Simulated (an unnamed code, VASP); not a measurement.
**Ta2N: VASP beside the unnamed code**

The input INCAR:

```
SYSTEM = Ta2N
ALGO = Normal
EDIFF = 1E-6
ENCUT = 520
ISIF = 2
ISMEAR = 0
LASPH = .True.
LCHARG = .False.
LREAL = .False.
LWAVE = .False.
NBANDS = 50
NELM = 80
PREC = Accurate
SIGMA = 0.15
```

File KPOINTS:

```
k-points
0
Gamma
  9 9 8
  0 0 0
```

POSCAR

```
Ta2N
1.0
    5.1945250684      0.0000000000      0.0000000000
   -2.5972625342      4.4985906699      0.0000000000
    0.0000000000      0.0000000000      4.9483045802
Ta N
6 3
Direct
    0.6908347477      0.6908347477      0.7526041962
    0.0000000000      0.3091652523      0.7526041962
    0.3091652523      0.0000000000      0.7526041962
    0.3091652523      0.3091652523      0.2473958038
    0.0000000000      0.6908347477      0.2473958038
    0.6908347477      0.0000000000      0.2473958038
    0.6666666667      0.3333333333      0.5000000000
    0.3333333333      0.6666666667      0.5000000000
    0.0000000000      0.0000000000      0.0000000000
```

Input for the unnamed code:

```yaml
crystal:
  lattice:
    - [5.1945250684, 0.0, 0.0]
    - [-2.5972625342, 4.4985906699, 0.0]
    - [0.0, 0.0, 4.9483045802]
  atoms:
    - { symbol: Ta, position: [0.6908347477, 0.6908347477, 0.7526041962] }
    - { symbol: Ta, position: [0.0, 0.3091652523, 0.7526041962] }
    - { symbol: Ta, position: [0.3091652523, 0.0, 0.7526041962] }
    - { symbol: Ta, position: [0.3091652523, 0.3091652523, 0.2473958038] }
    - { symbol: Ta, position: [0.0, 0.6908347477, 0.2473958038] }
    - { symbol: Ta, position: [0.6908347477, 0.0, 0.2473958038] }
    - { symbol: "N", position: [0.6666666667, 0.3333333333, 0.5] }
    - { symbol: "N", position: [0.3333333333, 0.6666666667, 0.5] }
    - { symbol: "N", position: [0.0, 0.0, 0.0] }
basis:
  ecutwfc: 520.0
kpoints:
  mp_grid: { grid: [9, 9, 8] }
hamiltonian:
  xc: lda
  pseudopotentials: { kind: paw, paw: { folder: soft_1 } }
scf:
  occupations: { method: gaussian, width: 0.15 }
output:
  forces: true
  stress: true
  eigenvalues: true
```

Alike in both runs: task single point; functional LDA; k mesh 9 × 9 × 8; occupations gaussian, width 0.15 eV; no spin polarisation.

|  | VASP | unnamed code |
| --- | --- | --- |
| version | VASP 6.6.1 | unnamed code |
| potentials or method | VASP PAW LDA potentials, release 64 (Ta_pv, N), cutoff 520 eV | scalar-relativistic, plane waves, PAW |
| valence electrons in the cell | 81 | 93 |

|  | VASP | unnamed code | unnamed code less VASP |
| --- | --- | --- | --- |
| gap on the k mesh at the Fermi level (eV) | none | none | - |
| pressure (GPa) | 7.9 | 6.3 | -1.67 |
| traceless stress, the component that is largest in VASP (GPa) | -5.90 | -5.94 | -0.039 |
| rms of the force components (eV/Å) | 2.000 | 1.980 | -0.0202 |

LDA's correlation is that of Perdew and Zunger in VASP and of Perdew and Wang (1992) in the unnamed code. Atom by atom the forces differ by 0.021 eV/Å (rms over components). A gap of «none» marks a metal or a gap that the smearing closes. VASP's potentials hold 81 valence electrons a cell and the unnamed code's 93, so a difference there can come from the potentials and not from the codes.

Spin-orbit coupling is off throughout.

Run times:

- unnamed code: 7.8 s of wall time on 4 threads of an AMD EPYC 7R43 (Zen 3), started by `dft run input.yaml --threads 4 --pin off --max-ram 8192MiB --backend cpu --events-out ev --progress --plain --runs-dir out`.

Each time is that of a single run on a host shared with other jobs, which can slow it. A run may also have computed things that aren't shown. The unnamed code was a development build.
